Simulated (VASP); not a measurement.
Input of a VASP 6.6.1 run:

INCAR

```
ALGO = Normal
EDIFF = 1E-6
ENCUT = 520
GGA = PE
ISIF = 2
ISMEAR = 0
LASPH = True
LCHARG = False
LREAL = False
LWAVE = False
NBANDS = 12
NELM = 60
PREC = Accurate
SIGMA = 0.01
```

The input KPOINTS:

```
k-points
0
Gamma
  1 1 1
```

POSCAR

```
CO
1.0
   10.0000000000      0.0000000000      0.0000000000
    0.0000000000     10.0000000000      0.0000000000
    0.0000000000      0.0000000000     11.0000000000
C O
1 1
Direct
    0.5000000000      0.5000000000      0.4543096912
    0.5000000000      0.5000000000      0.5575084906
```

Potentials or basis: VASP PAW PBE potentials, release 64 (C, O).

Launch:

```bash
$ cat potpaw_PBE.64/C/POTCAR potpaw_PBE.64/O/POTCAR > POTCAR
$ mpirun -np 1 vasp_gam > vasp.out
```

(1) What does it give for the gap between the frontier levels?

(2) Estimate the largest force.

## Answers

(1) 6.97 eV.

(2) 0.943 eV/Å.

The PBE single point behind this (2 atoms in its input) needed 38 s on one MPI rank of Intel Xeon 6975P-C (Granite Rapids). The host was shared with other jobs, which can slow a run.
